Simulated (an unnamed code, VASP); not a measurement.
**Ge: VASP beside the unnamed code**

INCAR

```
SYSTEM = Ge
PREC = Accurate ; ENCUT = 520
EDIFF = 1E-6 ; ISMEAR = 0
SIGMA = 0.15 ; LREAL = .FALSE.
LASPH = .TRUE. ; NELM = 60
ALGO = Normal ; ISIF = 2
LWAVE = .FALSE. ; LCHARG = .TRUE.
GGA = CA ; LELF = .TRUE.
LVHAR = .TRUE. ; NBANDS = 21
```

The input KPOINTS:

```
Automatic mesh
0
G
  14 14 14
  0 0 0
```

Contents of POSCAR:

```
Ge
1.0
    0.0000000000      2.8107124513      2.8107124513
    2.8107124513      0.0000000000      2.8107124513
    2.8107124513      2.8107124513      0.0000000000
Ge
2
Direct
    0.5058348196      0.4941651804      0.4941651804
    0.7441651804      0.7558348196      0.7558348196
```

Input for the unnamed code:

```yaml
crystal:
  lattice:
    - [0.0, 2.8107124513, 2.8107124513]
    - [2.8107124513, 0.0, 2.8107124513]
    - [2.8107124513, 2.8107124513, 0.0]
  atoms:
    - { symbol: Ge, position: [0.5058348196, 0.4941651804, 0.4941651804] }
    - { symbol: Ge, position: [0.7441651804, 0.7558348196, 0.7558348196] }
basis:
  ecutwfc: 420
kpoints:
  mp_grid: { grid: [14, 14, 14] }
hamiltonian:
  xc: lda
  pseudopotentials: { kind: paw, paw: { folder: soft_1 } }
scf:
  occupations: { method: gaussian, width: 0.15 }
output:
  forces: true
  stress: true
  eigenvalues: true
```

Change from the starting cell: mode 4 frozen in at -0.033 Å and mode 5 at +0.000 Å (largest displacements).

Alike in both runs: task single point; functional LDA; k mesh 14 × 14 × 14; occupations gaussian, width 0.15 eV; no spin polarisation.

|  | VASP | unnamed code |
| --- | --- | --- |
| version | VASP 6.6.1 | unnamed code |
| potentials or method | VASP PAW LDA potentials, release 64 (Ge_d) | scalar-relativistic, plane waves, PAW |
| plane-wave cutoff (eV) | 520 | 420 |
| valence electrons in the cell | 28 | 28 |

The unnamed code gave:

| Quantity | Value |
| --- | --- |
| gap on the k mesh at the Fermi level (eV) | none |
| pressure (GPa) | 0.2 |
| traceless stress, the component that is largest in VASP (GPa) | -2.08 |
| rms of the force components (eV/Å) | 0.422 |

Q: Which values does VASP return?

A: gap on the k mesh at the Fermi level (eV): none; pressure (GPa): 0.4; traceless stress, the component that is largest in VASP (GPa): -2.10; rms of the force components (eV/Å): 0.427.

The unnamed code warns that its potentials were made for another functional, while VASP's fit it. LDA's correlation is that of Perdew and Zunger in VASP and of Perdew and Wang (1992) in the unnamed code. Atom by atom the forces differ by 0.005 eV/Å (rms over components). A gap of «none» marks a metal or a gap that the smearing closes.

Run times:

- unnamed code: 5.1 s of wall time on 1 thread of an AMD EPYC 9R45 (Zen 5), started by `dft run input.yaml --threads 1 --pin off --max-ram 2048MiB --backend cpu --events-out ev --progress --plain --runs-dir out`.

Each run was timed once on a host shared with other jobs, which can slow it. A run may also have computed things that aren't shown. The unnamed code was a development build. These times show the scale of the cost.
